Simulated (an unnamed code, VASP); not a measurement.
**BaTe: VASP beside the unnamed code**

```
CELL_PARAMETERS angstrom
4.89537 0.00000 0.00000
-2.44769 4.23952 0.00000
0.00000 0.00000 8.58407
ATOMIC_POSITIONS crystal
Ba 0.00000 0.00000 0.00000
Ba 0.00000 0.00000 0.50000
Te 0.33333 0.66667 0.25000
Te 0.66667 0.33333 0.75000
```

Alike in both runs: task single point; functional r2SCAN; k mesh 6 × 6 × 4; no spin polarisation.

|  | VASP | unnamed code |
| --- | --- | --- |
| version | VASP 6.6.1 | unnamed code |
| potentials or method | VASP PAW PBE potentials, release 64 (Ba_sv, Te) | plane waves, PAW |
| plane-wave cutoff (eV) | 520 | 500 |
| occupations | gaussian, width 0.01 eV | fixed |
| valence electrons in the cell | 32 | 52 |

```csv
,VASP,unnamed code,unnamed code less VASP
gap on the k mesh at the Fermi level (eV),2.05,2.12,+0.075
pressure (GPa),0.3,0.0,-0.32
```

VASP's potentials were made for PBE, not for r2SCAN. VASP's potentials hold 32 valence electrons a cell and the unnamed code's 52, so a difference there can come from the potentials and not from the codes.

Spin-orbit coupling is off throughout.

Time and hardware:

|  | VASP | unnamed code |
| --- | --- | --- |
| wall time | not given | 13 s |
| run on | 1 core | 2 threads |
| processor | Intel Xeon 6975P-C (Granite Rapids) | Intel Xeon at 2.7 GHz |
| launch command | `mpirun -np 1 vasp_std > vasp.out` | `dft run input.yaml --threads 2 --pin off --max-ram 2211MiB --backend cpu --events-out ev --progress --plain --runs-dir out` |

Each time is that of a single run on a shared host, so it is rough. A run may also have computed things that aren't shown. The unnamed code was a development build. These times show the scale of the cost.
